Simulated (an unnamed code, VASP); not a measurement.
# BaTiO3: VASP beside the unnamed code

```
Ba Ti O
1.0
     4.06229    0.00000    0.00000
     0.00000    4.06229    0.00000
     0.00000    0.00000    4.06229
Ba Ti O
1 1 3
Direct
  0.50034 0.50000 0.50000
  0.01270 0.00000 0.00000
  0.47935 0.00000 0.00000
  0.98985 0.50000 0.00000
  0.98985 0.00000 0.50000
```

Change from the starting cell: mode 1 frozen in at -0.083 Å, equal normal strain along x, y and z +0.0083.

Alike in both runs: task single point; functional PBE; k mesh 8 × 8 × 8; occupations gaussian, width 0.05 eV; no spin polarisation; Hubbard terms Ti d U = 4.0 eV.

```csv
,VASP,unnamed code
version,VASP 6.6.1,unnamed code
potentials or method,"VASP PAW PBE potentials, release 64 (Ba_sv, Ti_sv, O)","scalar-relativistic, plane waves, PAW"
plane-wave cutoff (eV),520,520
valence electrons in the cell,40,40
```

```tsv
	VASP	unnamed code	unnamed code less VASP
gap on the k mesh at the Fermi level (eV)	2.16	2.21	+0.050
least direct gap on the mesh (eV)	2.50	2.52	+0.016
pressure (GPa)	0.5	-2.7	-3.26
traceless stress, the component that is largest in VASP (GPa)	1.68	1.32	-0.367
rms of the force components (eV/Å)	0.121	0.040	-0.0815
```

The programs project onto different local orbitals, so the same U acts differently, and such runs can settle in different states. Atom by atom the forces differ by 0.156 eV/Å (rms over components).

Spin-orbit coupling is off throughout.

Cost of the runs:

|  | VASP | unnamed code |
| --- | --- | --- |
| wall time | not given | 23 s |
| run on | 1 core | 2 threads |
| processor | Intel Xeon Platinum 8259CL (Skylake/Cascade Lake) | Arm Neoverse N1 |
| launch command | `mpirun -np 1 vasp_std > vasp.out` | `dft run input.yaml --threads 2 --pin off --max-ram 4096MiB --backend cpu --events-out ev --progress --plain --runs-dir out` |

Each run was timed once on a host shared with other jobs, which can slow it. A run may also have computed things that aren't shown. The unnamed code was a development build. These times show the scale of the cost.
